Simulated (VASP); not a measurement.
Here is a VASP 6.6.1 calculation.

The input INCAR:

```
SYSTEM = TaS2
  PREC = Accurate
  ENCUT = 400
  EDIFF = 1E-6
  ISMEAR = 0
  SIGMA = 0.04
  LREAL = .FALSE.
  LASPH = .TRUE.
  NELM = 120
  ALGO = Normal
  ISIF = 2
  LWAVE = .FALSE.
  LCHARG = .FALSE.
  LDIPOL = .TRUE.
  IDIPOL = 3
  DIPOL = 0.5 0.5 0.380
  GGA = PS
  IVDW = 12
  NBANDS = 18
  GGA_COMPAT = .FALSE.
  NELMDL = -8
```

File KPOINTS:

```
Automatic mesh
0
G
  12 12 1
  0 0 0
```

The input POSCAR:

```
TaS2
1.0
    3.2742289422      0.0000000000      0.0000000000
   -1.6371144711      2.8355654418      0.0000000000
    0.0000000000      0.0000000000     24.5200000000
S Ta
2 1
Direct
    0.6666666667      0.3333333333      0.3157791874
    0.6666666667      0.3333333333      0.4431389440
    0.3333333333      0.6666666667      0.3796027685
```

Potentials or basis: VASP PAW PBE potentials, release 64 (S, Ta_pv).

Launch:

```sh
$ cat potpaw_PBE.64/S/POTCAR potpaw_PBE.64/Ta_pv/POTCAR > POTCAR
$ mpirun -np 1 vasp_std > vasp.out
```

Task: What does it give for the largest force?

Result: 0.087 eV/Å.

Task: Estimate the dispersion energy per atom.

Result: -0.239 eV.

Forces on the atoms (eV/Å):
```
S    0.000  0.000  0.003
S    0.000  0.000  0.084
Ta   0.000  0.000 -0.087
```

Caveat: the PAW data sets were made with another functional, which shifts forces and pressure a little.

Timing: the PBEsol+D3(BJ) single point behind this (3 atoms in its input) took 43 s (wall time) on one MPI rank of Intel Xeon 6975P-C (Granite Rapids). The host was shared, so the time is rough.
